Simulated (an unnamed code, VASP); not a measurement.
## One calculation of BN, two programs

```
B N
1.0
     2.67075    0.00000    0.00000
    -1.33537    2.15498    0.00000
     0.00000    0.00000    6.01917
B N
2 2
Cartesian
  0.0000 1.4868 1.5048
  1.3354 0.6682 4.5144
  0.0000 1.3714 4.5144
  1.3354 0.7836 1.5048
```

Change from the starting cell: normal strain along x +0.0733, normal strain along z -0.0733.

Alike in both runs: functional LDA; k mesh 12 × 12 × 4; occupations gaussian, width 0.05 eV; no spin polarisation.

The unnamed code relaxed the structure, and its values are those at the end. VASP's run is a single point on that final structure, the one shown.

|  | VASP | unnamed code |
| --- | --- | --- |
| version | VASP 6.6.1 | unnamed code |
| potentials or method | VASP PAW LDA potentials, release 64 (B, N), cutoff 520 eV | scalar-relativistic, plane waves, PAW |
| valence electrons in the cell | 16 | 16 |

|  | VASP | unnamed code | unnamed code less VASP |
| --- | --- | --- | --- |
| gap on the k mesh at the Fermi level (eV) | 3.57 | 3.58 | +0.010 |
| least direct gap on the mesh (eV) | 3.69 | 3.70 | +0.010 |
| pressure (GPa) | -22.6 | -23.1 | -0.54 |
| rms of the force components (eV/Å) | 0.008 | 0.002 | -0.0059 |

LDA's correlation is that of Perdew and Zunger in VASP and of Perdew and Wang (1992) in the unnamed code. The unnamed code's warnings: stress scf threshold loose.

Time and hardware:

- unnamed code: 11 s of wall time on 1 thread of an Intel Xeon 6975P-C (Granite Rapids), started by `dft run input.yaml --threads 1 --pin off --max-ram 2048MiB --backend cpu --events-out ev --progress --plain --runs-dir out`.

Each run was timed once on a host shared with other jobs, which can slow it. The unnamed code's time covers its whole relaxation, of 5 steps. The unnamed code was a development build. These times show the scale of the cost.
